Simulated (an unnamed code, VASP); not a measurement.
# La3ScAs4 in VASP and in the unnamed code

```
Sc As La
1.0
     6.00032    0.00000    0.00000
     0.00000    6.00032    0.00000
     0.00000    0.00000    6.00032
Sc As La
1 4 3
Cartesian
  0.0000 0.0000 0.0000
  3.0002 3.0002 3.0002
  0.0000 0.0000 3.0002
  0.0000 3.0002 0.0000
  3.0002 0.0000 0.0000
  3.0002 3.0002 0.0000
  3.0002 0.0000 3.0002
  0.0000 3.0002 3.0002
```

Alike in both runs: task single point; functional r2SCAN; k mesh 4 × 4 × 4; occupations fermi-dirac, width 0.02 eV; no spin polarisation.

```csv
,VASP,unnamed code
version,VASP 6.6.1,unnamed code
potentials or method,"VASP PAW PBE potentials, release 64 (Sc_sv, As, La)","plane waves, PAW"
plane-wave cutoff (eV),520,500
valence electrons in the cell,64,104
```

|  | VASP | unnamed code | unnamed code less VASP |
| --- | --- | --- | --- |
| pressure (GPa) | 2.2 | 2.3 | +0.08 |

VASP's potentials were made for PBE, not for r2SCAN. VASP's potentials hold 64 valence electrons a cell and the unnamed code's 104, so a difference there can come from the potentials and not from the codes.

Neither program's run includes spin-orbit coupling.

How long it took:

- unnamed code: 13 s of wall time on 2 threads of an Arm Neoverse V1, started by `dft run input.yaml --threads 2 --pin off --max-ram 3686MiB --backend cpu --events-out ev --progress --plain --runs-dir out`.

Each run was timed once on a host shared with other jobs, which can slow it. A time includes anything else that the run computed. The unnamed code was a development build. These times show the scale of the cost.
